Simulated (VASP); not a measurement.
Set up this calculation in VASP 6.6.1, as the native input.

```yaml
Task: single point
Functional: LDA
Potentials_or_basis: VASP PAW LDA potentials, release 64 (Zn, Co)
Cutoff: 600 eV
k_mesh: 7 × 7 × 7
Occupations: fermi-dirac, width 0.05 eV
Spin: collinear spin
Starting_moments: "[-0.04, 0.72, 0.72, 1.15] μB"
Fixed_moment: 2.2 μB
Dipole_correction: no
Further_INCAR_settings: ALGO = Normal; EDIFF = 1e-06; NBANDS = 32
```

The structure of ZnCo3 lies in POSCAR:

```
ZnCo3
1.0
    0.0000000000      2.8446290000      2.8446290000
    2.8446290000      0.0000000000      2.8446290000
    2.8446290000      2.8446290000      0.0000000000
Zn Co
1 3
Direct
    0.0000000000      0.0000000000      0.0000000000
    0.2500000000      0.2500000000      0.2500000000
    0.7500000000      0.7500000000      0.7500000000
    0.5000000000      0.5000000000      0.5000000000
```

The input as run:

INCAR

```
PREC     = Accurate       # precision mode
ENCUT    = 600            # plane-wave cutoff, eV
EDIFF    = 1E-6           # SCF threshold, eV
ISMEAR   = -1             # smearing method
SIGMA    = 0.05           # smearing width, eV
LREAL    = F              # projectors in reciprocal space
LASPH    = T              # aspherical terms in the spheres
NELM     = 200            # most SCF steps
ALGO     = Normal         # electronic algorithm
ISIF     = 2              # what is computed and relaxed
LWAVE    = F              # write WAVECAR
LCHARG   = T              # write CHGCAR
ISPIN    = 2              # spin polarisation
MAGMOM   = -0.04 0.72 0.72 1.15 # initial moments
LORBIT   = 11             # projections on sites
NUPDOWN  = 2.2            # fixed moment
LMAXMIX  = 4              # l up to which the mixer works
GGA      = CA             # functional
LELF     = T              # ELF
LVHAR    = T            
NBANDS   = 32             # bands
GGA_COMPAT= F
```

KPOINTS

```
regular mesh
0
Gamma
  7 7 7
```

Potentials or basis: VASP PAW LDA potentials, release 64 (Zn, Co).

Run with:

```sh
$ cat potpaw_LDA.64/Zn/POTCAR potpaw_LDA.64/Co/POTCAR > POTCAR
$ mpirun -np 1 vasp_std > vasp.out
```

It gave:

The pressure is -19.4 GPa, the net moment is 2.20 μB per cell and the site moments are Zn -0.04; Co +0.64, +1.00 (each value once) μB. The valence electrons inside the program's atomic spheres are Zn 11.00; Co 8.23, 8.20 (each value once).

Caveat: the cell stands under tension; the total moment is fixed, so each spin has its own Fermi level and the state may be an excited one.

Wall time 2.2 min on 1 thread of Intel Xeon 8259CL, with other jobs on the host, peak memory 0.2 GiB.
